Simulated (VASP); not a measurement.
Y12C: single point with PBE

System: Y12C, a slab with vacuum.

```
Y C
1.0
     7.30000    0.00000    0.00000
     3.65000    6.32198    0.00000
     0.00000    0.00000   17.73415
Y C
12 1
Cartesian
  0.0000 0.0000 1.0000
  3.6500 0.0000 1.0000
  1.8250 3.1610 1.0000
  5.4750 3.1610 1.0000
  0.0250 2.0929 3.7393
  3.6250 2.0929 3.7393
  1.8250 5.2683 3.8555
  5.4750 5.2972 3.7393
  0.0331 0.0191 6.7697
  3.6169 0.0191 6.7697
  1.8250 3.1228 6.7697
  5.4750 3.1610 6.4465
  1.8250 5.2683 6.1879
```

| Property | Result |
| --- | --- |
| Program | VASP 6.6.1 |
| Task | single point |
| Functional | PBE |
| Potentials or basis | VASP PAW PBE potentials, release 64 (Y_sv, C) |
| Cutoff | 520 eV |
| k mesh | 3 × 3 × 1 |
| Occupations | fermi-dirac, width 0.05 eV |
| Spin | no spin polarisation |

```json
{"Largest force": "0.165 eV/Å", "Band gap on the k mesh": "0.01 eV"}
```

Forces in eV/Å, atoms in the order of the input:
```
Y    0.112  0.064 -0.045
Y   -0.112  0.064 -0.045
Y    0.000 -0.129 -0.045
Y    0.000  0.000  0.165
Y   -0.002  0.001 -0.001
Y    0.002  0.001 -0.001
Y    0.000  0.000 -0.005
Y    0.000 -0.002 -0.001
Y    0.000  0.000 -0.004
Y    0.000  0.000 -0.004
Y    0.000  0.000 -0.004
Y    0.000  0.000 -0.007
C    0.000  0.000 -0.004
```

Levels at points of the mesh, in eV from the valence-band top:
```
           k point  band 66  band 67  band 68  band 69  band 70  band 71
(0.00, 0.00, 0.00)    -0.36    -0.22    -0.01     0.05     0.05     0.17
```

Wall time 13 min on 1 thread of Intel(R) Xeon(R) Platinum 8259CL CPU @ 2.50GHz (Skylake/Cascade Lake), with other jobs on the host, peak memory 0.85 GiB.

Caveat: the smearing spreads over this small gap; there is no dipole correction, which matters where the two faces differ.
